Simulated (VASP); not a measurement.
In, 1 atom in the cell. The structure is tetragonal, space group I4/mmm (No. 139). Conventional cell: a = 3.251 Å, b = 3.251 Å, c = 4.947 Å, α = 90.00°, β = 90.00°, γ = 90.00°. In (site symmetry 4/mmm) has 12 In at 3.25 to 3.38 Å within 4.3 Å. 

- Program: VASP 6.6.1
- Task: single point
- Functional: r2SCANh
- Potentials or basis: VASP PAW PBE potentials, release 64 (In_d)
- Cutoff: 520 eV
- k mesh: 6 × 6 × 6
- Occupations: fermi-dirac, width 0.05 eV
- Spin: no spin polarisation
- Dipole correction: no
- Grid for exact exchange (PRECFOCK): Normal
- Further INCAR settings: ALGO = Normal; EDIFF = 1e-06; NBANDS = 12
- Share of exact exchange: 0.1

Potentials or basis: VASP PAW PBE potentials, release 64 (In_d).

The run is started by

```sh
$ cat potpaw_PBE.64/In_d/POTCAR > POTCAR
$ cp INCAR.step1 INCAR
$ mpirun -np 1 vasp_std > vasp.out
$ cp INCAR.step2 INCAR
$ mpirun -np 1 vasp_std > vasp.out
```

Hardware: 1 thread of Intel(R) Xeon(R) Platinum 8259CL CPU @ 2.50GHz (Skylake/Cascade Lake) (shared host).

**Question.** Estimate the wall time of this run.

**Answer.** Wall time 45 min on 1 thread of Intel(R) Xeon(R) Platinum 8259CL CPU @ 2.50GHz (Skylake/Cascade Lake) (shared host), peak memory 0.17 GiB. Counts: k points 30.
